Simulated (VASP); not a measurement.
# HfC (Fm-3m) in VASP: single point with PBE

Aim: the single point of HfC with PBE.

Program: VASP 6.6.1. These are calculated values, not measurements. Logs are shortened: lines on timing, memory, paths and dates and some standing lists are left out, and cuts for length are marked.

### Step 1. The cell of the first run

Symmetry: Fm-3m, No. 225, cubic system. The conventional cell has a = 4.665 Å, b = 4.665 Å, c = 4.665 Å, α = 90.00°, β = 90.00°, γ = 90.00°. Within 3.1 Å of Hf (site symmetry m-3m) lie 6 C at 2.33 Å. C (site symmetry m-3m) has 6 Hf at 2.33 Å within 3.1 Å.

### Step 2. Single point, PBE

Input file INCAR:

```
SYSTEM = HfC
  PREC = Accurate
  ENCUT = 600
  EDIFF = 1E-6
  ISMEAR = 0
  SIGMA = 0.05
  LREAL = .FALSE.
  LASPH = .TRUE.
  NELM = 120
  ALGO = Normal
  ISIF = 2
  LWAVE = .FALSE.
  LCHARG = .FALSE.
  GGA = PE
  NBANDS = 14
  GGA_COMPAT = .FALSE.
```

Input file KPOINTS:

```
regular mesh
0
G
  12 12 12
  0 0 0
```

Input file POSCAR:

```
HfC
1.0
    0.0000000000      2.3327250949      2.3327250949
    2.3327250949      0.0000000000      2.3327250949
    2.3327250949      2.3327250949      0.0000000000
Hf C
1 1
Direct
    0.5000000000      0.5000000000      0.5000000000
    0.0000000000      0.0000000000      0.0000000000
```

Potentials or basis: VASP PAW PBE potentials, release 64 (Hf_pv, C).

On the command line:

```bash
$ cat potpaw_PBE.64/Hf_pv/POTCAR potpaw_PBE.64/C/POTCAR > POTCAR
$ mpirun -np 1 vasp_std > vasp.out
```

OUTCAR:

```text
SYSTEM = HfC
   PREC = Accurate
   ENCUT = 600
   EDIFF = 1E-6
   ISMEAR = 0
   LREAL = .FALSE.
   LASPH = .TRUE.
   NELM = 120
   ISIF = 2
   GGA = PE

 ion  position               nearest neighbor table
   1  0.500  0.500  0.500-   2 2.33   2 2.33   2 2.33   2 2.33   2 2.33   2 2.33
   2  0.000  0.000  0.000-   1 2.33   1 2.33   1 2.33   1 2.33   1 2.33   1 2.33

  LATTYP: Found a face centered cubic cell.
 ALAT       =     4.6654501898

  Lattice vectors:

 A1 = (   0.0000000000,   2.3327250949,   2.3327250949)
 A2 = (   2.3327250949,   0.0000000000,   2.3327250949)
 A3 = (   2.3327250949,   2.3327250949,   0.0000000000)

Analysis of symmetry for initial positions (statically):
=====================================================================
 Subroutine PRICEL returns:
 Original cell was already a primitive cell.

 Routine SETGRP: Setting up the symmetry group for a
 face centered cubic supercell.

 Subroutine GETGRP returns: Found 48 space group operations
 (whereof 48 operations were pure point group operations)
 out of a pool of 48 trial point group operations.

The static configuration has the point symmetry O_h .

Analysis of symmetry for dynamics (positions and initial velocities):
=====================================================================
 Subroutine PRICEL returns:
 Original cell was already a primitive cell.

 Routine SETGRP: Setting up the symmetry group for a
 face centered cubic supercell.

 Subroutine GETGRP returns: Found 48 space group operations
 (whereof 48 operations were pure point group operations)
 out of a pool of 48 trial point group operations.

The dynamic configuration has the point symmetry O_h .

 Subroutine INISYM returns: Found 48 space group operations
 (whereof 48 operations are pure point group operations),
 and found     1 'primitive' translations

----------------------------------------------------------------------------------------

                                     Primitive cell

  volume of cell :      25.3875

  direct lattice vectors                    reciprocal lattice vectors
     0.000000000  2.332725095  2.332725095    -0.214341587  0.214341587  0.214341587
     2.332725095  0.000000000  2.332725095     0.214341587 -0.214341587  0.214341587
     2.332725095  2.332725095  0.000000000     0.214341587  0.214341587 -0.214341587

  length of vectors
     3.298971466  3.298971466  3.298971466     0.371250520  0.371250520  0.371250520

  position of ions in fractional coordinates (direct lattice)
     0.500000000  0.500000000  0.500000000
     0.000000000  0.000000000  0.000000000

  ion indices of the primitive-cell ions
   primitive index   ion index
                 1           1
                 2           2

----------------------------------------------------------------------------------------

 KPOINTS: regular mesh

Automatic generation of k-mesh.
 Grid dimensions read from file:
 generate k-points for:   12   12   12

 Generating k-lattice:

  Cartesian coordinates                     Fractional coordinates (reciprocal lattice)
    -0.017861799  0.017861799  0.017861799     0.083333333  0.000000000  0.000000000
     0.017861799 -0.017861799  0.017861799     0.000000000  0.083333333  0.000000000
     0.017861799  0.017861799 -0.017861799     0.000000000  0.000000000  0.083333333

  Length of vectors
     0.030937543  0.030937543  0.030937543

  Shift w.r.t. Gamma in fractional coordinates (k-lattice)
     0.000000000  0.000000000  0.000000000

 Subroutine IBZKPT returns following result:
 ===========================================

 Found     72 irreducible k-points:

 Following reciprocal coordinates:
            Coordinates               Weight
  0.000000  0.000000  0.000000      1.000000
  0.083333  0.000000  0.000000      8.000000
  0.166667  0.000000  0.000000      8.000000
  0.250000  0.000000  0.000000      8.000000
  0.333333  0.000000  0.000000      8.000000
  0.416667  0.000000  0.000000      8.000000
[... 16 lines left out ...]
  0.500000  0.166667  0.000000     24.000000
 -0.416667  0.166667  0.000000     24.000000
 [... further k-points ...]
   k-points           NKPTS =     72   k-points in BZ     NKDIM =     72   number of bands    NBANDS=     14
   number of dos      NEDOS =    301   number of ions     NIONS =      2
   total plane-waves  NPLWV =  21952
   dimension x,y,z NGX =    28 NGY =   28 NGZ =   28
   dimension x,y,z NGXF=    56 NGYF=   56 NGZF=   56
   ions per type =               1   1
   NGX,Y,Z   is equivalent  to a cutoff of  14.11, 14.11, 14.11 a.u.
   NGXF,Y,Z  is equivalent  to a cutoff of  28.22, 28.22, 28.22 a.u.
 SYSTEM =  HfC
   PREC   = accura    normal or accurate (medium, high low for compatibility)
   ISTART =      0    job   : 0-new  1-cont  2-samecut
   ICHARG =      2    charge: 1-file 2-atom 10-const
   ISPIN  =      1    spin polarized calculation?
   LNONCOLLINEAR =      F non collinear calculations
   LSORBIT =      F    spin-orbit coupling
   LASPH  =      T    aspherical Exc in radial PAW
   ENCUT  =  600.0 eV  44.10 Ry    6.64 a.u.   6.59  6.59  6.59*2*pi/ulx,y,z
   NELM   =    120;   NELMIN=  2; NELMDL= -5     # of ELM steps
   EDIFF  = 0.1E-05   stopping-criterion for ELM
   LREAL  =      F    real-space projection
   EDIFFG = 0.1E-04   stopping-criterion for IOM
   NSW    =      0    number of steps for IOM
   IBRION =     -1    ionic relax: 0-MD 1-quasi-New 2-CG
   NFREE  =      0    steps in history (QN), initial steepest desc. (CG)
   ISIF   =      2    stress and relaxation
   ISYM   =      2    0-nonsym 1-usesym 2-fastsym
   POTIM  = 0.5000    time-step for ionic-motion
   TEBEG  =    0.0;   TEEND  =   0.0 temperature during run
   PSTRESS=    0.0 pullay stress
   NELECT =      14.0000    total number of electrons
   NUPDOWN=      -1.0000    fix difference up-down
   EMIN   =  10.00;   EMAX   =-10.00  energy-range for DOS
   EFERMI =   0.00;   METHOD = LEGACY
   ISMEAR =     0;   SIGMA  =   0.05  broadening in eV -4-tet -1-fermi 0-gaus
   EFERMI_NEDOS =   21; number of points for ismear=-14 and -15
   IALGO  =     38    algorithm
   IMIX   =      4    mixing-type and parameters
     AMIX     =   0.40;   BMIX     =  1.00
     AMIX_MAG =   1.60;   BMIX_MAG =  1.00
  volume/ion in A,a.u.               =      12.69        85.66
  Fermi-wavevector in a.u.,A,eV,Ry     =   1.342489  2.536936 24.521450  1.802276
  Thomas-Fermi vector in A             =   2.470638
   LORBIT       =      0    0 simple, 1 ext, 2 COOP (PROOUT), +10 PAW based schemes
   GGA     = PE    functional components
   LHFCALC =     F    Hartree Fock is set to
   AEXX    =    0.0000 exact exchange contribution
   IVDW    =     0    specifies the selected vdW correction
   LEPSILON=     F    determine dielectric tensor
   LRPA    =     F    only Hartree local field effects (RPA)
 non-spin polarized calculation
 Gauss-broadening in eV      SIGMA  =   0.05
  energy-cutoff  :      600.00
  volume of cell :       25.39
 maximum number of plane-waves:       881
   NGX = 13   NGY = 13   NGZ = 13

 number of electron      14.0000001 magnetization

 Free energy of the ion-electron system (eV)
  ---------------------------------------------------
  ext. energy  EPLUGINS =         0.00000000
  ---------------------------------------------------
  free energy    TOTEN  =       -21.04474506 eV

  energy without entropy =      -21.04418321  energy(sigma->0) =      -21.04446414

 E-fermi :   5.9188     XC(G=0): -12.2361

 val. band max:        5.7949540746   @ k =   0.0833   0.0000   0.0000
 cond. band min:       5.9445898348   @ k =   0.4167   0.3333   0.0000
 fundamental gap:      0.1496357602
 Fermi energy:         5.9187770801

 k-point     1 :       0.0000    0.0000    0.0000
  band No.  band energies     occupation
      1     -23.7445      2.00000
      2     -23.7445      2.00000
      3     -23.7445      2.00000
      4      -6.3820      2.00000
      5       6.8717      0.00000
      6       6.8717      0.00000
      7       6.8717      0.00000
      8       7.2644      0.00000
      9       7.2644      0.00000
     10       7.2644      0.00000
     11       9.2359      0.00000
     12       9.2359      0.00000
     13      12.5872      0.00000
     14      16.8487      0.00000

 k-point     2 :       0.0833    0.0000    0.0000
  band No.  band energies     occupation
      1     -23.7909      2.00000
      2     -23.7490      2.00000
      3     -23.7490      2.00000
      4      -6.2105      2.00000
      5       5.7950      1.99954
      6       6.1089      0.00000
      7       6.1089      0.00000
      8       7.5798      0.00000
      9       7.5798      0.00000
     10       7.9093      0.00000
     11      10.0404      0.00000
     12      10.0404      0.00000
     13      12.9820      0.00000
     14      17.3309      0.00000

 k-point     3 :       0.1667    0.0000    0.0000
  band No.  band energies     occupation
      1     -23.9153      2.00000
      2     -23.7613      2.00000
      3     -23.7613      2.00000
      4      -5.7201      2.00000
      5       4.3347      2.00000
      6       5.0566      2.00000
      7       5.0566      2.00000
      8       8.1135      0.00000
      9       8.1135      0.00000
     10       8.3805      0.00000
     11      11.5993      0.00000
     12      11.5993      0.00000
     13      13.9014      0.00000
     14      18.5706      0.00000
[... 324 lines left out ...]
 k-point    23 :       0.5000    0.1667    0.0000
  band No.  band energies     occupation
      1     -24.3228      2.00000
      2     -23.9072      2.00000
      3     -23.8506      2.00000
      4      -3.2576      2.00000
      5       0.7005      2.00000
      6       3.0737      2.00000
      7       3.4643      2.00000
      8       8.9188      0.00000
      9      11.4073      0.00000
     10      11.6647      0.00000
     11      14.2245      0.00000
     12      15.2725      0.00000
     13      17.0314      0.00000
     14      18.4761      0.00000

 k-point    24 :      -0.4167    0.1667    0.0000
  band No.  band energies     occupation
      1     -24.3292      2.00000
      2     -23.9294      2.00000
      3     -23.8350      2.00000
      4      -3.0822      2.00000
      5       0.4897      2.00000
      6       3.1133      2.00000
      7       3.2156      2.00000
      8      10.0629      0.00000
      9      10.8427      0.00000
     10      11.0384      0.00000
     11      14.3912      0.00000
     12      15.8308      0.00000
     13      16.6601      0.00000
     14      19.1666      0.00000

 [... further k-points ...]

------------------------ aborting loop because EDIFF is reached ----------------------------------------

  FORCE on cell =-STRESS in cart. coord.  units (eV):
  Direction    XX          YY          ZZ          XY          YZ          ZX
  --------------------------------------------------------------------------------------
  -------------------------------------------------------------------------------------
  Total       -0.4507444     -0.4507444     -0.4507444      0.0000000     -0.0000000      0.0000000
  in kB      -28.4459378    -28.4459378    -28.4459378      0.0000000     -0.0000000      0.0000000
  external PRESSURE =     -28.4459378 kB  Pullay stress =       0.0000000 kB

 VOLUME and BASIS-vectors are now :
 -----------------------------------------------------------------------------
  energy-cutoff  :      600.00
  volume of cell :       25.39
      direct lattice vectors                 reciprocal lattice vectors
     0.000000000  2.332725095  2.332725095    -0.214341587  0.214341587  0.214341587
     2.332725095  0.000000000  2.332725095     0.214341587 -0.214341587  0.214341587
     2.332725095  2.332725095  0.000000000     0.214341587  0.214341587 -0.214341587

 POSITION                                       TOTAL-FORCE (eV/Angst)
 -----------------------------------------------------------------------------------
      2.33273      2.33273      2.33273         0.000000      0.000000      0.000000
      0.00000      0.00000      0.00000        -0.000000     -0.000000     -0.000000
 -----------------------------------------------------------------------------------
    total drift:                                0.000000      0.000000      0.000000

  FREE ENERGIE OF THE ION-ELECTRON SYSTEM (eV)
  ---------------------------------------------------
  free  energy   TOTEN  =       -21.0447450602 eV

  energy  without entropy=      -21.0441832127  energy(sigma->0) =      -21.04446414
```

It took 28 s on 1 thread of Intel Xeon 8481C, shared host; peak memory 0.18 GiB.

What came out:

* Free energy: -21.0447 eV
* Pressure: -2.8 GPa
* Band gap on the k mesh: zero (bands 7 and 8 overlap by 1.42 eV)

Caveat: spin-orbit coupling is left out, which moves the levels of the heavy elements.

The gap in the log of VASP goes by the Fermi energy; the results here count the filled bands.